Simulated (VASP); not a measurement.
LaAl2Ge2, 5 atoms in the cell. It takes space group P-3m1 (No. 164, trigonal). The conventional cell has a = 4.311 Å, b = 4.311 Å, c = 7.036 Å, α = 90.00°, β = 90.00°, γ = 120.00°. La (site symmetry -3m) has 6 Ge at 3.14 Å and 6 Al at 3.56 Å within 4.1 Å. Al (site symmetry 3m) has 4 Ge at 2.57 to 2.58 Å and 3 Al at 3.16 Å within 3.4 Å. Ge (site symmetry 3m) has 4 Al at 2.57 to 2.58 Å and 3 La at 3.14 Å within 3.4 Å. 

- Program: VASP 6.6.1
- Task: single point
- Functional: PBEsol
- Potentials or basis: VASP PAW PBE potentials, release 64 (La, Al, Ge_d)
- Cutoff: 500 eV
- k mesh: 6 × 6 × 4
- Occupations: gaussian, width 0.1 eV
- Spin: no spin polarisation
- Dipole correction: no
- Further INCAR settings: ALGO = Normal; EDIFF = 1e-06; NBANDS = 30

Potentials or basis: VASP PAW PBE potentials, release 64 (La, Al, Ge_d).

Command:

```console
$ cat potpaw_PBE.64/La/POTCAR potpaw_PBE.64/Al/POTCAR potpaw_PBE.64/Ge_d/POTCAR > POTCAR
$ mpirun -np 1 vasp_std > vasp.out
```

Hardware: 1 thread of Intel Xeon 8481C (shared host).

Question: How long does it take, and how much memory?

Answer: It took 96 s on 1 thread of Intel Xeon 8481C (shared host), peak memory 0.28 GiB. Counts: scf iterations 14, k points 24.
